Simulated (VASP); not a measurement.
# SrO (Fm-3m) in VASP: a series of runs, part 3 of 3

VASP 6.6.1. Earlier steps stand in the parts before.

## 4. Single point, RPBE+D3(BJ)

POSCAR reads:

```
SrO
1.0
    0.0000000000      2.5663000000      2.5663000000
    2.5663000000      0.0000000000      2.5663000000
    2.5663000000      2.5663000000      0.0000000000
Sr O
1 1
Direct
    0.5000000000      0.5000000000      0.5000000000
    0.0000000000      0.0000000000      0.0000000000
```

INCAR.step1 reads:

```
SYSTEM = SrO
PREC = Accurate ; ENCUT = 520
EDIFF = 1E-6 ; ISMEAR = -5
SIGMA = 0.05 ; LREAL = .False.
LASPH = .True. ; NELM = 100
ALGO = Normal ; ISIF = 2
LWAVE = .False. ; LCHARG = .True.
GGA = RP ; IVDW = 12
NBANDS = 15
```

KPOINTS.step1 reads:

```
regular mesh
0
Gamma
  9 9 9
  0 0 0
```

INCAR.step2 reads:

```
SYSTEM = SrO
PREC = Accurate ; ENCUT = 520
EDIFF = 1E-6 ; ISMEAR = -5
SIGMA = 0.05 ; LREAL = .False.
LASPH = .True. ; NELM = 100
ALGO = Normal ; ISIF = 2
LWAVE = .False. ; LCHARG = .False.
GGA = RP ; IVDW = 12
LORBIT = 10 ; NEDOS = 2001
ICHARG = 11
```

KPOINTS.step2 reads:

```
regular mesh
0
Gamma
  14 14 14
  0 0 0
```

Potentials or basis: VASP PAW PBE potentials, release 64 (Sr_sv, O).

The run is started by

```console
$ cat potpaw_PBE.64/Sr_sv/POTCAR potpaw_PBE.64/O/POTCAR > POTCAR
$ cp INCAR.step1 INCAR
$ cp KPOINTS.step1 KPOINTS
$ mpirun -np 1 vasp_std > vasp.out
$ cp INCAR.step2 INCAR
$ cp KPOINTS.step2 KPOINTS
$ mpirun -np 1 vasp_std > vasp.out
```

OUTCAR:

```text
SYSTEM = SrO
   PREC = Accurate
   ENCUT = 520
   EDIFF = 1E-6
   ISMEAR = -5
   LREAL = .False.
   LASPH = .True.
   NELM = 100
   ISIF = 2
   GGA = RP
   IVDW = 12
   LORBIT = 10
   ICHARG = 11
 IVDW          = 12

 ion  position               nearest neighbor table
   1  0.500  0.500  0.500-   2 2.57   2 2.57   2 2.57   2 2.57   2 2.57   2 2.57
   2  0.000  0.000  0.000-   1 2.57   1 2.57   1 2.57   1 2.57   1 2.57   1 2.57

  LATTYP: Found a face centered cubic cell.
 ALAT       =     5.1326000000

  Lattice vectors:

 A1 = (   0.0000000000,   2.5663000000,   2.5663000000)
 A2 = (   2.5663000000,   0.0000000000,   2.5663000000)
 A3 = (   2.5663000000,   2.5663000000,   0.0000000000)

Analysis of symmetry for initial positions (statically):
=====================================================================
 Subroutine PRICEL returns:
 Original cell was already a primitive cell.

 Routine SETGRP: Setting up the symmetry group for a
 face centered cubic supercell.

 Subroutine GETGRP returns: Found 48 space group operations
 (whereof 48 operations were pure point group operations)
 out of a pool of 48 trial point group operations.

The static configuration has the point symmetry O_h .

Analysis of symmetry for dynamics (positions and initial velocities):
=====================================================================
 Subroutine PRICEL returns:
 Original cell was already a primitive cell.

 Routine SETGRP: Setting up the symmetry group for a
 face centered cubic supercell.

 Subroutine GETGRP returns: Found 48 space group operations
 (whereof 48 operations were pure point group operations)
 out of a pool of 48 trial point group operations.

The dynamic configuration has the point symmetry O_h .

 Subroutine INISYM returns: Found 48 space group operations
 (whereof 48 operations are pure point group operations),
 and found     1 'primitive' translations

----------------------------------------------------------------------------------------

                                     Primitive cell

  volume of cell :      33.8028

  direct lattice vectors                    reciprocal lattice vectors
     0.000000000  2.566300000  2.566300000    -0.194833028  0.194833028  0.194833028
     2.566300000  0.000000000  2.566300000     0.194833028 -0.194833028  0.194833028
     2.566300000  2.566300000  0.000000000     0.194833028  0.194833028 -0.194833028

  length of vectors
     3.629296265  3.629296265  3.629296265     0.337460704  0.337460704  0.337460704

  position of ions in fractional coordinates (direct lattice)
     0.500000000  0.500000000  0.500000000
     0.000000000  0.000000000  0.000000000

  ion indices of the primitive-cell ions
   primitive index   ion index
                 1           1
                 2           2

----------------------------------------------------------------------------------------

 KPOINTS: regular mesh

Automatic generation of k-mesh.
 Grid dimensions read from file:
 generate k-points for:   14   14   14

 Generating k-lattice:

  Cartesian coordinates                     Fractional coordinates (reciprocal lattice)
    -0.013916645  0.013916645  0.013916645     0.071428571  0.000000000  0.000000000
     0.013916645 -0.013916645  0.013916645     0.000000000  0.071428571  0.000000000
[... 49 lines left out ...]
   NGXF,Y,Z  is equivalent  to a cutoff of  25.65, 25.65, 25.65 a.u.
 SYSTEM =  SrO
   PREC   = accura    normal or accurate (medium, high low for compatibility)
   ISTART =      0    job   : 0-new  1-cont  2-samecut
   ICHARG =     11    charge: 1-file 2-atom 10-const
   ISPIN  =      1    spin polarized calculation?
   LNONCOLLINEAR =      F non collinear calculations
   LSORBIT =      F    spin-orbit coupling
   LASPH  =      T    aspherical Exc in radial PAW
   ENCUT  =  520.0 eV  38.22 Ry    6.18 a.u.   6.75  6.75  6.75*2*pi/ulx,y,z
   NELM   =    100;   NELMIN=  2; NELMDL=  0     # of ELM steps
   EDIFF  = 0.1E-05   stopping-criterion for ELM
   LREAL  =      F    real-space projection
   EDIFFG = 0.1E-04   stopping-criterion for IOM
   NSW    =      0    number of steps for IOM
   IBRION =     -1    ionic relax: 0-MD 1-quasi-New 2-CG
   NFREE  =      0    steps in history (QN), initial steepest desc. (CG)
   ISIF   =      2    stress and relaxation
   ISYM   =      2    0-nonsym 1-usesym 2-fastsym
   POTIM  = 0.5000    time-step for ionic-motion
   TEBEG  =    0.0;   TEEND  =   0.0 temperature during run
   PSTRESS=    0.0 pullay stress
   NELECT =      16.0000    total number of electrons
   NUPDOWN=      -1.0000    fix difference up-down
   EMIN   =  10.00;   EMAX   =-10.00  energy-range for DOS
   EFERMI =   0.00;   METHOD = LEGACY
   ISMEAR =    -5;   SIGMA  =   0.05  broadening in eV -4-tet -1-fermi 0-gaus
   EFERMI_NEDOS =   21; number of points for ismear=-14 and -15
   IALGO  =     38    algorithm
   IMIX   =      4    mixing-type and parameters
     AMIX     =   0.40;   BMIX     =  1.00
     AMIX_MAG =   1.60;   BMIX_MAG =  1.00
  volume/ion in A,a.u.               =      16.90       114.06
  Fermi-wavevector in a.u.,A,eV,Ry     =   1.275843  2.410995 22.147245  1.627777
  Thomas-Fermi vector in A             =   2.408533
   LORBIT       =     10    0 simple, 1 ext, 2 COOP (PROOUT), +10 PAW based schemes
   GGA     = RP    functional components
   LHFCALC =     F    Hartree Fock is set to
   AEXX    =    0.0000 exact exchange contribution
   IVDW    =    12    specifies the selected vdW correction
   LEPSILON=     F    determine dielectric tensor
   LRPA    =     F    only Hartree local field effects (RPA)
 non-spin polarized calculation
 Fermi weights with tetrahedron method with Bloechl corrections
  energy-cutoff  :      520.00
  volume of cell :       33.80
 maximum number of plane-waves:       941

 number of electron      15.9999996 magnetization

 Free energy of the ion-electron system (eV)
  ---------------------------------------------------
  ext. energy  EPLUGINS =         0.00000000
  ---------------------------------------------------
  free energy    TOTEN  =       -11.33102845 eV

  energy without entropy =      -11.33102845  energy(sigma->0) =      -11.33102845

 E-fermi :   1.8830     XC(G=0):  -9.8008

 val. band max:        1.8690577415   @ k =   0.0000   0.0000   0.0000
 cond. band min:       5.2468748929   @ k =   0.5000   0.5000   0.0000
 fundamental gap:      3.3778171514
 Fermi energy:         1.8830347307

 k-point     1 :       0.0000    0.0000    0.0000
  band No.  band energies     occupation
      1     -30.5986      2.00000
      2     -13.3227      2.00000
      3     -12.2404      2.00000
      4     -12.2404      2.00000
      5     -12.2404      2.00000
      6       1.8691      2.00000
      7       1.8691      2.00000
      8       1.8691      2.00000
      9       6.0710      0.00000
     10       8.1528      0.00000
     11       8.1528      0.00000
     12       8.1528      0.00000
[... 331 lines left out ...]
 k-point    24 :       0.2857    0.1429    0.0000
  band No.  band energies     occupation
      1     -30.5173      2.00000
      2     -14.1920      2.00000
      3     -12.3680      2.00000
      4     -12.3499      2.00000
      5     -11.5505      2.00000
      6       0.5077      2.00000
      7       1.4060      2.00000
      8       1.5248      2.00000
      9       7.0937      0.00000
     10       8.1776      0.00000
     11       9.8549      0.00000
     12       9.9934      0.00000

 [... further k-points ...]

------------------------ aborting loop because EDIFF is reached ----------------------------------------

 Edisp (eV)   -3.28205

 E8    (eV) :    -2.3871

  FORCE on cell =-STRESS in cart. coord.  units (eV):
  Direction    XX          YY          ZZ          XY          YZ          ZX
  --------------------------------------------------------------------------------------
  -------------------------------------------------------------------------------------
  Total      -2.90461    -2.90461    -2.90461    -0.00000     0.00000    -0.00000
  in kB    -137.67223  -137.67223  -137.67223    -0.00000     0.00000    -0.00000
  external pressure =     -137.67 kB  Pullay stress =        0.00 kB

 VOLUME and BASIS-vectors are now :
 -----------------------------------------------------------------------------
  energy-cutoff  :      520.00
  volume of cell :       33.80
      direct lattice vectors                 reciprocal lattice vectors
     0.000000000  2.566300000  2.566300000    -0.194833028  0.194833028  0.194833028
     2.566300000  0.000000000  2.566300000     0.194833028 -0.194833028  0.194833028
     2.566300000  2.566300000  0.000000000     0.194833028  0.194833028 -0.194833028

 POSITION                                       TOTAL-FORCE (eV/Angst)
 -----------------------------------------------------------------------------------
      2.56630      2.56630      2.56630         0.000000     -0.000000     -0.000000
      0.00000      0.00000      0.00000         0.000000      0.000000      0.000000
 -----------------------------------------------------------------------------------
    total drift:                                0.000000      0.000000      0.000000

  FREE ENERGIE OF THE ION-ELECTRON SYSTEM (eV)
  ---------------------------------------------------
  free  energy   TOTEN  =       -14.6130829777 eV

  energy  without entropy=      -14.6130829777  energy(sigma->0) =      -14.61308298

 total charge

# of ion       s       p       d       tot
------------------------------------------
    1        2.018   5.845   0.259   8.123
    2        1.557   3.438   0.000   4.995
--------------------------------------------------
tot          3.575   9.283   0.259  13.117
```

Run time: 80 s. Hardware: 1 thread of Intel Xeon 8259CL, shared host; peak memory 0.19 GiB.

What came out:

```yaml
Valence_electrons_inside_the_program's_atomic_spheres: Sr 8.12; O 5.00
Dispersion_energy_per_atom: -1.641 eV
```

Caveat: three body term missing; the PAW data sets were made with another functional, which shifts forces and pressure a little.

## 5. Elastic constants, PBE+D3(BJ)

INCAR reads:

```
PREC = Accurate ; ENCUT = 600
EDIFF = 1E-8 ; ISMEAR = 0
SIGMA = 0.01 ; LREAL = F
LASPH = T ; NELM = 100
ALGO = Normal ; ISIF = 3
LWAVE = F ; LCHARG = T
GGA = PE ; IVDW = 12
NBANDS = 15 ; IBRION = 6
NFREE = 2 ; POTIM = 0.015
NSW = 1
```

KPOINTS reads:

```
Automatic mesh
0
Gamma
  7 7 7
```

POSCAR is that of step 4.

Potentials or basis: VASP PAW PBE potentials, release 64 (Sr_sv, O).

The run is started by

```console
$ cat potpaw_PBE.64/Sr_sv/POTCAR potpaw_PBE.64/O/POTCAR > POTCAR
$ mpirun -np 1 vasp_std > vasp.out
```

OUTCAR:

```text
PREC = Accurate
   ENCUT = 600
   EDIFF = 1E-8
   ISMEAR = 0
   LREAL = F
   LASPH = T
   NELM = 100
   ISIF = 3
   GGA = PE
   IVDW = 12
   IBRION = 6
   NFREE = 2
   POTIM = 0.015
   NSW = 1
 IVDW          = 12

 ion  position               nearest neighbor table
   1  0.500  0.500  0.500-   2 2.57   2 2.57   2 2.57   2 2.57   2 2.57   2 2.57
[... 1344 lines left out ...]
      2.566300  2.566300  2.566300    -0.393223    0.000000    0.000000
      0.000000  0.000000  0.000000     0.919443    0.000000    0.000000
[... 21 lines left out ...]
   6 f/i=    0.001924 THz     0.012089 2PiTHz    0.064177 cm-1     0.007957 meV
             X         Y         Z           dx          dy          dz
      2.566300  2.566300  2.566300     0.000000    0.000000    0.919443
      0.000000  0.000000  0.000000     0.000000    0.000000    0.393223

--------------------------------------------------------------------------------------------------------

 ELASTIC MODULI CONTR FROM IONIC RELAXATION (kBar)
 Direction    XX          YY          ZZ          XY          YZ          ZX
 --------------------------------------------------------------------------------
 XX           0.0000      0.0000      0.0000      0.0000      0.0000      0.0000
 YY           0.0000      0.0000      0.0000      0.0000      0.0000      0.0000
 ZZ           0.0000      0.0000      0.0000      0.0000      0.0000      0.0000
 XY           0.0000      0.0000      0.0000      0.0000      0.0000      0.0000
 YZ           0.0000      0.0000      0.0000      0.0000      0.0000      0.0000
 ZX           0.0000      0.0000      0.0000      0.0000      0.0000      0.0000
 --------------------------------------------------------------------------------

 TOTAL ELASTIC MODULI (kBar)
 Direction    XX          YY          ZZ          XY          YZ          ZX
 --------------------------------------------------------------------------------
 XX        1929.2476    456.7910    456.7910      0.0000      0.0000      0.0000
 YY         456.7910   1929.2476    456.7910      0.0000     -0.0000      0.0000
 ZZ         456.7910    456.7910   1929.2476      0.0000     -0.0000      0.0000
 XY           0.0000      0.0000      0.0000    534.5955      0.0000      0.0000
 YZ           0.0000     -0.0000     -0.0000      0.0000    534.5955      0.0000
 ZX           0.0000      0.0000      0.0000      0.0000      0.0000    534.5955
 --------------------------------------------------------------------------------
```

stdout:

```text
POSCAR found type information on POSCAR SrO
 POSCAR found :  2 types and       2 ions
 scaLAPACK will be used
 LDA part: xc-table for (Slater+PW92), standard interpolation
 POSCAR, INCAR and KPOINTS ok, starting setup
 FFT: planning ... GRIDC
 FFT: planning ... GRID_SOFT
 FFT: planning ... GRID
 WAVECAR not read
 entering main loop
 Found     2 degrees of freedom:
 Adding 6 more for cell shape distortion
 Finite differences POTIM= 0.01500 DOF=   8
 bond charge predicted
 Finite differences progress:
 bond charge predicted
 Finite differences progress:
 bond charge predicted
 Finite differences progress:
 bond charge predicted
 Finite differences progress:
 bond charge predicted
 Finite differences progress:
 bond charge predicted
 Finite differences progress:
 bond charge predicted
 Finite differences progress:
 bond charge predicted
 Finite differences progress:
 bond charge predicted
 Finite differences progress:
 bond charge predicted
 Finite differences progress:
 bond charge predicted
 Finite differences progress:
 bond charge predicted
 Finite differences progress:
 bond charge predicted
 Finite differences progress:
 bond charge predicted
 Finite differences progress:
 bond charge predicted
 Finite differences progress:
 bond charge predicted
 Finite differences progress:
```

Wall time 15 min (1 thread of Intel Xeon 8259CL, shared host); peak memory 0.27 GiB.

Results:

```yaml
Elastic_constants_C11_C12_C44: 194, 47, 53 GPa
Voigt_bulk_modulus: 96 GPa
Highest_phonon_frequency_at_Γ_LO-TO_splitting_left_out: 217 cm⁻¹
Dispersion_energy_per_atom: -0.247 eV
```

Phonon frequencies in cm⁻¹ (negative: imaginary):
| q point | frequencies |
| --- | --- |
| (0.000, 0.000, 0.000) | 0 0 0 217 217 217 |

Elastic tensor in Voigt notation (GPa, in the Cartesian axes of the cell as first typed):
```
194  47  47   0   0   0
 47 194  47   0   0   0
 47  47 194   0   0   0
  0   0   0  53   0   0
  0   0   0   0  53   0
  0   0   0   0   0  53
```

Clamped-ion elastic tensor (GPa):
```
194  47  47   0   0   0
 47 194  47   0   0   0
 47  47 194   0   0   0
  0   0   0  53   0   0
  0   0   0   0  53   0
  0   0   0   0   0  53
```

Note on the elastic constants: the cell is under a pressure of 1.4 GPa, the mean of the first three numbers on OUTCAR's first "in kB" line. That line isn't among those quoted here. VASP's IBRION = 6 tables leave the pressure out of the nine constants of the upper-left block (C11, C12, …, C33). This is a convention, and it matters only for a stressed cell: the moduli and the test of stability need the slopes of stress against strain, which include it. So 1.4 GPa was added to those nine, and the others, such as C44, are unchanged. That makes C11 194 GPa in place of 193, and the Voigt bulk modulus 96 GPa in place of 95. The table in the OUTCAR excerpt is as VASP printed it.

Caveat: the cell is under stress, which shifts elastic constants.
